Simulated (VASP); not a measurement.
The system is BP, a slab with vacuum.

```
B P
1.0
     3.20376    0.00000    0.00000
    -1.60188    2.77454    0.00000
     0.00000    0.00000   24.60000
B P
1 1
Direct
  0.33333 0.66667 0.33333
  0.66667 0.33333 0.33333
```

Base run:

| Quantity | Value |
| --- | --- |
| Program | VASP 6.6.1 |
| Functional | PBE |
| Potentials or basis | VASP PAW PBE potentials, release 64 (B, P) |
| Cutoff | 420 eV |
| k mesh | 12 × 12 × 1 |
| Occupations | gaussian, width 0.01 eV |
| Spin | no spin polarisation |

Its results: band gap on the k mesh 0.90 eV.

Task: The run is repeated on the same cell with these changes: functional from PBE to r2SCAN; cutoff from 420 eV to 460 eV; further incar settings from ALGO = Normal; EDIFF = 1e-06; NBANDS = 11; NELMDL = -8 to ALGO = Normal; EDIFF = 1e-06; NBANDS = 11. What comes out?

Result: Band gap on the k mesh 1.10 eV.

A k mesh can miss the band edges.

Wall-clock times with 2 atoms in the input: PBE single point, 50 s on one MPI rank of Intel Xeon (Emerald Rapids); r2SCAN single point, 2.9 min on one MPI rank of Intel Xeon 8481C. This isn't a like-for-like benchmark. The hosts were shared with other jobs.
